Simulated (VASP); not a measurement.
# Al (C2/c) in VASP: single point with PBEsol+D3(BJ)

Aim: the single point of Al with PBEsol+D3(BJ).

Everything below comes from runs of VASP 6.6.1. Logs are shortened: lines on timing, memory, paths and dates and some standing lists are left out, and cuts for length are marked.

### 1 The cell of the first run

Symmetry: C2/c, No. 15, monoclinic system. Conventional cell: a = 2.790 Å, b = 4.833 Å, c = 4.656 Å, α = 90.00°, β = 93.43°, γ = 90.00°. Within 3.6 Å of Al (site symmetry 2) lie 12 Al at 2.77 to 2.90 Å.

### 2 Single point, PBEsol+D3(BJ) (shear of c along a, cell held: +6.0 %, then relaxed in part)

The input, INCAR:

```
SYSTEM = Al
ALGO = Fast
EDIFF = 1E-6
ENCUT = 520
GGA = PS
ISIF = 2
ISMEAR = 0
IVDW = 12
LASPH = .True.
LCHARG = .False.
LREAL = .False.
LWAVE = .False.
NBANDS = 10
NELM = 100
PREC = Accurate
SIGMA = 0.1
```

The input, KPOINTS:

```
k-points
0
Gamma
  24 24 12
  0 0 0
```

The input, POSCAR:

```
Al
1.0
    2.7902592122      0.0000000000      0.0000000000
   -1.3951296061      2.4164353609      0.0000000000
    0.2788750547      0.0000000000      4.6479175776
Al
2
Direct
    0.6645906545      0.3291813090      0.7500000000
    0.3354093455      0.6708186910      0.2500000000
```

Potentials or basis: VASP PAW PBE potentials, release 64 (Al).

On the command line:

```console
$ cat potpaw_PBE.64/Al/POTCAR > POTCAR
$ mpirun -np 1 vasp_std > vasp.out
```

OUTCAR:

```text
SYSTEM = Al
   EDIFF = 1E-6
   ENCUT = 520
   GGA = PS
   ISIF = 2
   ISMEAR = 0
   IVDW = 12
   LASPH = .True.
   LREAL = .False.
   NELM = 100
   PREC = Accurate
 IVDW          = 12

 ion  position               nearest neighbor table
   1  0.665  0.329  0.750-   2 2.77   2 2.77   2 2.82   2 2.82   2 2.90   2 2.90
   2  0.335  0.671  0.250-   1 2.77   1 2.77   1 2.82   1 2.82   1 2.90   1 2.90

  LATTYP: Found a base centered monoclinic cell.
 ALAT       =     2.7902592122
 B/A-ratio  =     1.7320508076
 C/A-ratio  =     1.6687612007
 COS(beta)  =    -0.0598922907

  Lattice vectors:

 A1 = (  -1.3951296061,   2.4164353609,   0.0000000000)
 A2 = (  -1.3951296061,  -2.4164353609,   0.0000000000)
 A3 = (   0.2788750547,   0.0000000000,   4.6479175776)

Analysis of symmetry for initial positions (statically):
=====================================================================
 Subroutine PRICEL returns:
 Original cell was already a primitive cell.

 Routine SETGRP: Setting up the symmetry group for a
 base centered monoclinic supercell.

 Subroutine GETGRP returns: Found  4 space group operations
 (whereof  2 operations were pure point group operations)
 out of a pool of  4 trial point group operations.

The static configuration has the point symmetry S_2 .
 The point group associated with its full space group is C_2h.

Analysis of symmetry for dynamics (positions and initial velocities):
=====================================================================
 Subroutine PRICEL returns:
 Original cell was already a primitive cell.

 Routine SETGRP: Setting up the symmetry group for a
 base centered monoclinic supercell.

 Subroutine GETGRP returns: Found  4 space group operations
 (whereof  2 operations were pure point group operations)
 out of a pool of  4 trial point group operations.

The dynamic configuration has the point symmetry S_2 .
 The point group associated with its full space group is C_2h.

 Subroutine INISYM returns: Found  4 space group operations
 (whereof  2 operations are pure point group operations),
 and found     1 'primitive' translations

----------------------------------------------------------------------------------------

                                     Primitive cell

  volume of cell :      31.3385

  direct lattice vectors                    reciprocal lattice vectors
     2.790259212  0.000000000  0.000000000     0.358389642  0.206916356 -0.021503379
    -1.395129606  2.416435361  0.000000000     0.000000000  0.413832713  0.000000000
     0.278875055  0.000000000  4.647917578     0.000000000  0.000000000  0.215150115

[... 93 lines left out ...]
   PSTRESS=    0.0 pullay stress
   NELECT =       6.0000    total number of electrons
   NUPDOWN=      -1.0000    fix difference up-down
   EMIN   =  10.00;   EMAX   =-10.00  energy-range for DOS
   EFERMI =   0.00;   METHOD = LEGACY
   ISMEAR =     0;   SIGMA  =   0.10  broadening in eV -4-tet -1-fermi 0-gaus
   EFERMI_NEDOS =   21; number of points for ismear=-14 and -15
   IALGO  =     68    algorithm
   IMIX   =      4    mixing-type and parameters
     AMIX     =   0.40;   BMIX     =  1.00
     AMIX_MAG =   1.60;   BMIX_MAG =  1.00
  volume/ion in A,a.u.               =      15.67       105.74
  Fermi-wavevector in a.u.,A,eV,Ry     =   0.943552  1.783055 12.113137  0.890290
  Thomas-Fermi vector in A             =   2.071271
   LORBIT       =      0    0 simple, 1 ext, 2 COOP (PROOUT), +10 PAW based schemes
   GGA     = PS    functional components
   LHFCALC =     F    Hartree Fock is set to
   AEXX    =    0.0000 exact exchange contribution
   IVDW    =    12    specifies the selected vdW correction
   LEPSILON=     F    determine dielectric tensor
   LRPA    =     F    only Hartree local field effects (RPA)
 non-spin polarized calculation
 RMM-DIIS sequential band-by-band and
 Gauss-broadening in eV      SIGMA  =   0.10
  energy-cutoff  :      520.00
  volume of cell :       31.34
 maximum number of plane-waves:       863
 NGX is ok and might be reduce to    24

 number of electron       6.0000000 magnetization

 Free energy of the ion-electron system (eV)
  ---------------------------------------------------
  ext. energy  EPLUGINS =         0.00000000
  ---------------------------------------------------
  free energy    TOTEN  =        -8.10123622 eV

  energy without entropy =       -8.09717931  energy(sigma->0) =       -8.09920777

 E-fermi :   8.4956     XC(G=0): -10.4472

 val. band max:        8.4940662734   @ k =   0.3333   0.3333   0.3333
 cond. band min:       8.4983082905   @ k =   0.4167  -0.2917   0.3333
 fundamental gap:      0.0042420171
 Fermi energy:         8.4956154727

 k-point     1 :       0.0000    0.0000    0.0000
  band No.  band energies     occupation
      1      -2.9960      2.00000
      2       3.5875      2.00000
      3       3.7998      2.00000
      4      19.8402      0.00000
      5      19.8908      0.00000
      6      20.0215      0.00000
      7      20.0596      0.00000
      8      20.5532      0.00000
      9      22.8051      0.00000
     10      23.3192      0.00000
[... 287 lines left out ...]
 k-point    24 :       0.4167    0.0417   -0.0000
  band No.  band energies     occupation
      1       1.8055      2.00000
      2       4.7934      2.00000
      3       7.7384      2.00000
      4       8.9381      0.00000
      5      10.5847      0.00000
      6      11.9418      0.00000
      7      14.0508      0.00000
      8      17.2504      0.00000
      9      19.4003      0.00000
     10      20.1843      0.00000

 [... further k-points ...]

------------------------ aborting loop because EDIFF is reached ----------------------------------------

 Edisp (eV)   -0.66922

 E8    (eV) :    -0.4507

  FORCE on cell =-STRESS in cart. coord.  units (eV):
  Direction    XX          YY          ZZ          XY          YZ          ZX
  --------------------------------------------------------------------------------------
  -------------------------------------------------------------------------------------
  Total       0.13542     0.09534    -0.07327     0.00000     0.00000    -0.18109
  in kB       6.92348     4.87431    -3.74610     0.00000     0.00000    -9.25796
  external pressure =        2.68 kB  Pullay stress =        0.00 kB

 VOLUME and BASIS-vectors are now :
 -----------------------------------------------------------------------------
  energy-cutoff  :      520.00
  volume of cell :       31.34
      direct lattice vectors                 reciprocal lattice vectors
     2.790259212  0.000000000  0.000000000     0.358389642  0.206916356 -0.021503379
    -1.395129606  2.416435361  0.000000000     0.000000000  0.413832713  0.000000000
     0.278875055  0.000000000  4.647917578     0.000000000  0.000000000  0.215150115

 POSITION                                       TOTAL-FORCE (eV/Angst)
 -----------------------------------------------------------------------------------
      1.60429      0.79545      3.48594         0.000000     -0.006389      0.000000
      0.06972      1.62099      1.16198        -0.000000      0.006389      0.000000
 -----------------------------------------------------------------------------------
    total drift:                                0.000000     -0.000000      0.000000

  FREE ENERGIE OF THE ION-ELECTRON SYSTEM (eV)
  ---------------------------------------------------
  free  energy   TOTEN  =        -8.7704551371 eV

  energy  without entropy=       -8.7663982221  energy(sigma->0) =       -8.76842668
```

OSZICAR:

```text
N       E                     dE             d eps       ncg     rms          rms(c)
DAV:   1    -0.568971174640E+00   -0.56897E+00   -0.23714E+03 36288   0.478E+02
DAV:   2    -0.799582005100E+01   -0.74268E+01   -0.71648E+01 47912   0.555E+01
DAV:   3    -0.816152959340E+01   -0.16571E+00   -0.16402E+00 47048   0.661E+00
DAV:   4    -0.816220907262E+01   -0.67948E-03   -0.67938E-03 43460   0.475E-01
DAV:   5    -0.816221420071E+01   -0.51281E-05   -0.51290E-05 43726   0.425E-02    0.208E+00
RMM:   6    -0.812563387740E+01    0.36580E-01   -0.32740E-03 36680   0.299E-01    0.120E+00
RMM:   7    -0.810130691161E+01    0.24327E-01   -0.89245E-03 37772   0.486E-01    0.168E-01
RMM:   8    -0.810123095456E+01    0.75957E-04   -0.50848E-04 39754   0.145E-01    0.256E-02
RMM:   9    -0.810123889547E+01   -0.79409E-05   -0.80969E-05 41976   0.649E-02    0.266E-02
RMM:  10    -0.810124265752E+01   -0.37621E-05   -0.10454E-05 42252   0.226E-02    0.127E-01
RMM:  11    -0.810123709159E+01    0.55659E-05   -0.25643E-06 40010   0.845E-03    0.373E-02
RMM:  12    -0.810123622401E+01    0.86759E-06   -0.57313E-07 30245   0.534E-03
   1 F= -.87704551E+01 E0= -.87684267E+01  d E =-.405691E-02
```

Run time: 6.5 min. Hardware: 1 thread of AMD EPYC 9R14 (Zen 4), shared host; peak memory 0.51 GiB.

What came out:

* Free energy: -8.7705 eV
* Pressure: 0.3 GPa
* Largest force: 0.006 eV/Å
* Band gap on the k mesh: zero (bands 3 and 4 overlap by 7.14 eV)
* Dispersion energy per atom: -0.335 eV

Forces on the atoms (eV/Å):
```
Al   0.000 -0.006  0.000
Al   0.000  0.006  0.000
```

Levels at points of the mesh, in eV from the Fermi level:
| k point | band 1 | band 2 | band 3 | band 4 | band 5 | band 6 | band 7 |
| --- | --- | --- | --- | --- | --- | --- | --- |
| (0.00, 0.00, 0.00) | -11.49 | -4.91 | -4.70 | 11.34 | 11.40 | 11.53 | 11.56 |
| (0.50, 0.00, 0.00) | -5.34 | -5.26 | 0.13 | 0.97 | 1.52 | 2.21 | 6.10 |
| (0.00, 0.50, 0.00) | -5.36 | -5.28 | 0.60 | 1.07 | 1.37 | 1.75 | 6.16 |
| (0.00, 0.00, 0.50) | -9.79 | -9.79 | 3.16 | 3.16 | 12.19 | 12.19 | 12.55 |
| (0.50, 0.00, 0.50) | -4.29 | -3.78 | -3.63 | -2.82 | 7.14 | 7.38 | 7.72 |
| (0.00, 0.50, 0.50) | -4.06 | -4.06 | -3.23 | -3.23 | 7.07 | 7.07 | 8.16 |

Caveat: the cell differs from its parent crystal (shear of c along a, cell held: +6.0 %, then relaxed in part); the PAW data sets were made with another functional, which shifts forces and pressure a little.
